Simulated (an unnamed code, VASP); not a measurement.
**Two plane-wave programs on Au**

```
CELL_PARAMETERS angstrom
2.37568 -2.37603 0.00000
2.37568 2.37603 0.00000
0.00000 0.00000 6.03503
ATOMIC_POSITIONS crystal
Au 0.24993 0.75007 0.12499
Au 0.74993 0.25007 0.37501
Au 0.75007 0.24993 0.87501
Au 0.25007 0.74993 0.62499
```

Alike in both runs: functional PBEsol; k mesh 4 × 4 × 4; occupations gaussian, width 0.1 eV; no spin polarisation.

The unnamed code relaxed the structure, and its values are those at the end. VASP's run is a single point on that final structure, the one shown.

|  | VASP | unnamed code |
| --- | --- | --- |
| version | VASP 6.6.1 | unnamed code |
| potentials or method | VASP PAW PBE potentials, release 64 (Au) | scalar-relativistic, plane waves, PAW |
| plane-wave cutoff (eV) | 520 | 420 |
| valence electrons in the cell | 44 | 76 |

|  | VASP | unnamed code | unnamed code less VASP |
| --- | --- | --- | --- |
| gap on the k mesh at the Fermi level (eV) | none | none | - |
| pressure (GPa) | -0.1 | 0.2 | +0.28 |

VASP's potentials were made for PBE, not for PBEsol. A gap of «none» marks a metal or a gap that the smearing closes. With one functional, cell and mesh, what is left measures potentials, basis and numerics. VASP's potentials hold 44 valence electrons a cell and the unnamed code's 76, so a difference there can come from the potentials and not from the codes.

The k mesh is coarse, so the values compare programs but aren't converged. Spin-orbit coupling is off throughout.
